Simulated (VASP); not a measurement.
# ZrS2 in VASP: single point with PBE

Aim: the single point of ZrS2 with PBE.

All numbers are computed with VASP 6.6.1; they aren't measurements. Logs are shortened: lines on timing, memory, paths and dates and some standing lists are left out, and cuts for length are marked.

## (1) The cell of the first run

The cell holds a slab with vacuum, 6 atoms: a = 3.630 Å, b = 3.630 Å, c = 23.766 Å, α = 90.00°, β = 90.00°, γ = 120.00°.

## (2) Single point, PBE

INCAR

```
ALGO = Normal
DIPOL = 0.5 0.5 0.500
EDIFF = 1E-6
ENCUT = 400
GGA = PE
GGA_COMPAT = F
IDIPOL = 3
ISIF = 2
ISMEAR = -1
LASPH = T
LCHARG = F
LDIPOL = T
LREAL = F
LWAVE = F
NBANDS = 33
NELM = 120
NELMDL = -8
PREC = Accurate
SIGMA = 0.05
```

KPOINTS

```
k-points
0
Gamma
  8 8 1
```

POSCAR

```
ZrS2
1.0
    3.6299990405      0.0000000000      0.0000000000
   -1.8149995203      3.1436713849      0.0000000000
    0.0000000000      0.0000000000     23.7656400000
S Zr
4 2
Direct
    0.6666666667      0.3333333334      0.3155816549
    0.3333333333      0.6666666666      0.4382646543
    0.6666666667      0.3333333334      0.5617353457
    0.3333333333      0.6666666666      0.6844183451
    0.0000000000      0.0000000000      0.3769231546
    0.0000000000      0.0000000000      0.6230768454
```

Potentials or basis: VASP PAW PBE potentials, release 64 (S, Zr_sv).

Command:

```bash
cat potpaw_PBE.64/S/POTCAR potpaw_PBE.64/Zr_sv/POTCAR > POTCAR
mpirun -np 1 vasp_std > vasp.out
```

OUTCAR:

```text
EDIFF = 1E-6
   ENCUT = 400
   GGA = PE
   ISIF = 2
   ISMEAR = -1
   LASPH = T
   LREAL = F
   NELM = 120
   NELMDL = -8
   PREC = Accurate

 ion  position               nearest neighbor table
   1  0.667  0.333  0.316-   5 2.55   5 2.55   5 2.55
   2  0.333  0.667  0.438-   5 2.55   5 2.55   5 2.55
   3  0.667  0.333  0.562-   6 2.55   6 2.55   6 2.55
   4  0.333  0.667  0.684-   6 2.55   6 2.55   6 2.55
   5  0.000  0.000  0.377-   2 2.55   1 2.55   1 2.55   2 2.55   1 2.55   2 2.55
   6  0.000  0.000  0.623-   4 2.55   3 2.55   3 2.55   4 2.55   3 2.55   4 2.55

  LATTYP: Found a hexagonal cell.
 ALAT       =     3.6299990405
 C/A-ratio  =     6.5470099950

  Lattice vectors:

 A1 = (   3.6299990405,   0.0000000000,   0.0000000000)
 A2 = (  -1.8149995203,   3.1436713849,   0.0000000000)
 A3 = (   0.0000000000,   0.0000000000,  23.7656400000)

Analysis of symmetry for initial positions (statically):
=====================================================================
 Subroutine PRICEL returns:
 Original cell was already a primitive cell.

 Routine SETGRP: Setting up the symmetry group for a
 hexagonal supercell.

 Subroutine GETGRP returns: Found 12 space group operations
 (whereof 12 operations were pure point group operations)
 out of a pool of 24 trial point group operations.

The static configuration has the point symmetry D_3d.

Analysis of symmetry for dynamics (positions and initial velocities):
=====================================================================
 Subroutine PRICEL returns:
 Original cell was already a primitive cell.

 Routine SETGRP: Setting up the symmetry group for a
 hexagonal supercell.

 Subroutine GETGRP returns: Found 12 space group operations
 (whereof 12 operations were pure point group operations)
 out of a pool of 24 trial point group operations.

The dynamic configuration has the point symmetry D_3d.

 Subroutine INISYM returns: Found 12 space group operations
 (whereof 12 operations are pure point group operations),
 and found     1 'primitive' translations

----------------------------------------------------------------------------------------

                                     Primitive cell

  volume of cell :     271.2022

  direct lattice vectors                    reciprocal lattice vectors
     3.629999040  0.000000000  0.000000000     0.275482166  0.159049703  0.000000000
    -1.814999520  3.143671385  0.000000000     0.000000000  0.318099406  0.000000000
     0.000000000  0.000000000 23.765640000     0.000000000  0.000000000  0.042077554

  length of vectors
     3.629999040  3.629999041 23.765640000     0.318099406  0.318099406  0.042077554

  position of ions in fractional coordinates (direct lattice)
     0.666666667  0.333333333  0.315581655
     0.333333333  0.666666667  0.438264654
     0.666666667  0.333333333  0.561735346
     0.333333333  0.666666667  0.684418345
     0.000000000  0.000000000  0.376923155
     0.000000000  0.000000000  0.623076845

  ion indices of the primitive-cell ions
   primitive index   ion index
                 1           1
                 2           2
                 3           3
                 4           4
                 5           5
                 6           6

----------------------------------------------------------------------------------------

 KPOINTS: k-points

Automatic generation of k-mesh.
 Grid dimensions read from file:
 generate k-points for:    8    8    1

 Generating k-lattice:

  Cartesian coordinates                     Fractional coordinates (reciprocal lattice)
     0.034435271  0.019881213  0.000000000     0.125000000 -0.000000000  0.000000000
     0.000000000  0.039762426  0.000000000     0.000000000  0.125000000  0.000000000
     0.000000000  0.000000000  0.042077554     0.000000000  0.000000000  1.000000000

  Length of vectors
     0.039762426  0.039762426  0.042077554

  Shift w.r.t. Gamma in fractional coordinates (k-lattice)
     0.000000000  0.000000000  0.000000000

 Subroutine IBZKPT returns following result:
 ===========================================

 Found     10 irreducible k-points:

 Following reciprocal coordinates:
            Coordinates               Weight
  0.000000  0.000000  0.000000      1.000000
  0.125000  0.000000  0.000000      6.000000
  0.250000  0.000000  0.000000      6.000000
  0.375000 -0.000000  0.000000      6.000000
  0.500000  0.000000  0.000000      3.000000
  0.125000  0.125000  0.000000      6.000000
  0.250000  0.125000  0.000000     12.000000
  0.375000  0.125000  0.000000     12.000000
  0.250000  0.250000  0.000000      6.000000
  0.375000  0.250000  0.000000      6.000000
   k-points           NKPTS =     10   k-points in BZ     NKDIM =     10   number of bands    NBANDS=     33
   number of dos      NEDOS =    301   number of ions     NIONS =      6
   total plane-waves  NPLWV =  92160
   dimension x,y,z NGX =    24 NGY =   24 NGZ =  160
   dimension x,y,z NGXF=    48 NGYF=   48 NGZF=  320
   ions per type =               4   2
   NGX,Y,Z   is equivalent  to a cutoff of  10.99, 10.99, 11.19 a.u.
   NGXF,Y,Z  is equivalent  to a cutoff of  21.98, 21.98, 22.38 a.u.
 SYSTEM =  unknown system
   PREC   = accura    normal or accurate (medium, high low for compatibility)
   ISTART =      0    job   : 0-new  1-cont  2-samecut
   ICHARG =      2    charge: 1-file 2-atom 10-const
   ISPIN  =      1    spin polarized calculation?
   LNONCOLLINEAR =      F non collinear calculations
   LSORBIT =      F    spin-orbit coupling
   LASPH  =      T    aspherical Exc in radial PAW
   ENCUT  =  400.0 eV  29.40 Ry    5.42 a.u.   5.92  5.92 38.76*2*pi/ulx,y,z
   NELM   =    120;   NELMIN=  2; NELMDL= -8     # of ELM steps
   EDIFF  = 0.1E-05   stopping-criterion for ELM
   LREAL  =      F    real-space projection
   EDIFFG = 0.1E-04   stopping-criterion for IOM
   NSW    =      0    number of steps for IOM
   IBRION =     -1    ionic relax: 0-MD 1-quasi-New 2-CG
   NFREE  =      0    steps in history (QN), initial steepest desc. (CG)
   ISIF   =      2    stress and relaxation
   ISYM   =      2    0-nonsym 1-usesym 2-fastsym
   POTIM  = 0.5000    time-step for ionic-motion
   TEBEG  =    0.0;   TEEND  =   0.0 temperature during run
   PSTRESS=    0.0 pullay stress
   NELECT =      48.0000    total number of electrons
   NUPDOWN=      -1.0000    fix difference up-down
   EMIN   =  10.00;   EMAX   =-10.00  energy-range for DOS
   EFERMI =   0.00;   METHOD = LEGACY
   ISMEAR =    -1;   SIGMA  =   0.05  broadening in eV -4-tet -1-fermi 0-gaus
   EFERMI_NEDOS =   21; number of points for ismear=-14 and -15
   IALGO  =     38    algorithm
   IMIX   =      4    mixing-type and parameters
     AMIX     =   0.40;   BMIX     =  1.00
     AMIX_MAG =   1.60;   BMIX_MAG =  1.00
  volume/ion in A,a.u.               =      45.20       305.03
  Fermi-wavevector in a.u.,A,eV,Ry     =   0.919159  1.736959 11.494938  0.844854
  Thomas-Fermi vector in A             =   2.044322
   LORBIT       =      0    0 simple, 1 ext, 2 COOP (PROOUT), +10 PAW based schemes
   GGA     = PE    functional components
   LHFCALC =     F    Hartree Fock is set to
   AEXX    =    0.0000 exact exchange contribution
   IVDW    =     0    specifies the selected vdW correction
   LEPSILON=     F    determine dielectric tensor
   LRPA    =     F    only Hartree local field effects (RPA)
 non-spin polarized calculation
  energy-cutoff  :      400.00
  volume of cell :      271.20
 maximum number of plane-waves:      4966
 NGX is ok and might be reduce to    24

 dipolmoment           0.000000      0.000000     -0.000000 electrons x Angstroem

 number of electron      48.0000013 magnetization

 dipolmoment           0.000000      0.000000      0.000000 electrons x Angstroem

 Free energy of the ion-electron system (eV)
  ---------------------------------------------------
  ext. energy  EPLUGINS =         0.00000000
  ---------------------------------------------------
  free energy    TOTEN  =       -42.79753390 eV

  energy without entropy =      -42.79752849  energy(sigma->0) =      -42.79753119

 E-fermi :  -0.3893     XC(G=0):  -5.1696

 val. band max:       -0.8750954195   @ k =   0.0000   0.0000   0.0000
 cond. band min:       0.1202973475   @ k =   0.5000   0.0000   0.0000
 fundamental gap:      0.9953927670
 Fermi energy:        -0.3892540377

 k-point     1 :       0.0000    0.0000    0.0000
  band No.  band energies     occupation
      1     -49.7168      2.00000
      2     -49.7168      2.00000
      3     -27.7968      2.00000
      4     -27.7964      2.00000
      5     -27.6284      2.00000
      6     -27.6284      2.00000
[... 25 lines left out ...]
     32       4.2414      0.00000
     33       4.4571      0.00000

 k-point     2 :       0.1250    0.0000    0.0000
  band No.  band energies     occupation
      1     -49.7136      2.00000
      2     -49.7136      2.00000
      3     -27.7872      2.00000
      4     -27.7869      2.00000
      5     -27.6722      2.00000
      6     -27.6721      2.00000
[... 25 lines left out ...]
     32       3.8470      0.00000
     33       4.1463      0.00000
[... 250 lines left out ...]
     32       4.0278      0.00000
     33       5.1771      0.00000

 k-point    10 :       0.3750    0.2500    0.0000
  band No.  band energies     occupation
      1     -49.6926      2.00000
      2     -49.6926      2.00000
      3     -27.8647      2.00000
      4     -27.8647      2.00000
      5     -27.7847      2.00000
      6     -27.7846      2.00000
[... 25 lines left out ...]
     32       4.3148      0.00000
     33       4.7888      0.00000

------------------------ aborting loop because EDIFF is reached ----------------------------------------

 vacuum level on the upper side and lower side of the slab       (xc-potential included)        -0.174        -0.174

  FORCE on cell =-STRESS in cart. coord.  units (eV):
  Direction    XX          YY          ZZ          XY          YZ          ZX
  --------------------------------------------------------------------------------------
  -------------------------------------------------------------------------------------
  Total        2.6218998      2.6218998      1.6036813     -0.0000000      0.0000000      0.0000000
  in kB       15.4893611     15.4893611      9.4740455     -0.0000000      0.0000000      0.0000000
  external PRESSURE =      13.4842559 kB  Pullay stress =       0.0000000 kB

 VOLUME and BASIS-vectors are now :
 -----------------------------------------------------------------------------
  energy-cutoff  :      400.00
  volume of cell :      271.20
      direct lattice vectors                 reciprocal lattice vectors
     3.629999040  0.000000000  0.000000000     0.275482166  0.159049703  0.000000000
    -1.814999520  3.143671385  0.000000000     0.000000000  0.318099406  0.000000000
     0.000000000  0.000000000 23.765640000     0.000000000  0.000000000  0.042077554

 POSITION                                       TOTAL-FORCE (eV/Angst)
 -----------------------------------------------------------------------------------
      1.81500      1.04789      7.50000        -0.000000     -0.000000     -0.197580
     -0.00000      2.09578     10.41564        -0.000000     -0.000000      0.096488
      1.81500      1.04789     13.35000         0.000000      0.000000     -0.096488
     -0.00000      2.09578     16.26564         0.000000      0.000000      0.197580
      0.00000      0.00000      8.95782         0.000000      0.000000     -0.041716
      0.00000      0.00000     14.80782         0.000000     -0.000000      0.041716
 -----------------------------------------------------------------------------------
    total drift:                               -0.000000     -0.000000      0.000000

  FREE ENERGIE OF THE ION-ELECTRON SYSTEM (eV)
  ---------------------------------------------------
  free  energy   TOTEN  =       -42.7975338956 eV

  energy  without entropy=      -42.7975284928  energy(sigma->0) =      -42.79753119

 vacuum level on the upper side and lower side of the slab         5.315         5.315
```

It took 92 s on 1 thread of Intel Xeon 8481C, shared host; peak memory 0.3 GiB.

What came out:

- Free energy: -42.7975 eV
- Largest force: 0.198 eV/Å
- Band gap on the k mesh: 1.00 eV (least direct gap 1.65 eV)

Forces in eV/Å, atoms in the order of the input:
```
S    0.000  0.000 -0.198
S    0.000  0.000  0.096
S    0.000  0.000 -0.096
S    0.000  0.000  0.198
Zr   0.000  0.000 -0.042
Zr   0.000  0.000  0.042
```

Levels at points of the mesh, in eV from the valence-band top:
```csv
k point,band 21,band 22,band 23,band 24,band 25,band 26,band 27,band 28
"(0.00, 0.00, 0.00)",-0.08,-0.08,0.00,0.00,1.65,1.65,1.67,1.67
"(0.50, 0.00, 0.00)",-1.52,-1.04,-0.97,-0.89,1.00,1.10,3.47,3.47
```
